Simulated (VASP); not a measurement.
Runs of VASP 6.6.1 on PbSe. The structure is that of space group Fm-3m (No. 225), or close to it. The cells are those of the table. 

| task | cell | smearing | gap on the mesh (eV) | pressure (GPa) |
| --- | --- | --- | --- | --- |
| relaxation of cell and atoms | relaxed to 4 GPa from a = 4.328 Å, angles 60.0°, 2 atoms | methfessel-paxton 0.01 eV | 0.20 | 4.0 |
| relaxation of cell and atoms | relaxed from a = 4.328 Å, angles 60.0°, 2 atoms | methfessel-paxton 0.01 eV | 0.44 | 0.0 |
| single point | a = 4.338 Å, angles 60.0°, 2 atoms | methfessel-paxton 0.01 eV | 0.32 | 2.0 |
| relaxation of cell and atoms | relaxed to 6 GPa from a = 4.328 Å, angles 60.0°, 2 atoms | methfessel-paxton 0.01 eV | 0.09 | 6.0 |
| single point | a = 4.202 Å, angles 60.0°, 2 atoms | methfessel-paxton 0.00653 eV | (b) | (a) |

Alike in all rows: level PBE; potentials or basis VASP PAW PBE potentials, release 64 (Pb_d, Se); no spin polarisation; k mesh 6 × 6 × 6; cutoff (eV) 500.

Task: Fill in the values left out.

Result: (a) 8.0; (b) 0.04.

Caveats: spin-orbit coupling is left out, which moves the levels of the heavy elements; the cell is relaxed towards a set pressure, so the run minimises the enthalpy, not the energy (at least some runs); the cell stands under pressure (at least some runs).

A k mesh can miss the band edges, and the runs leave out spin-orbit coupling on Pb, Se.

Wall time of the runs with 2 atoms in the input: PBE single point (2 runs), 17 s each; PBE cell relaxation (3 runs), 22 to 30 s each. They ran on one MPI rank of Intel Xeon 8481C. Launch command: `mpirun -np 1 vasp_std > vasp.out`. The times give a sense of scale, and aren't a controlled comparison. The hosts were shared, so the times are rough.
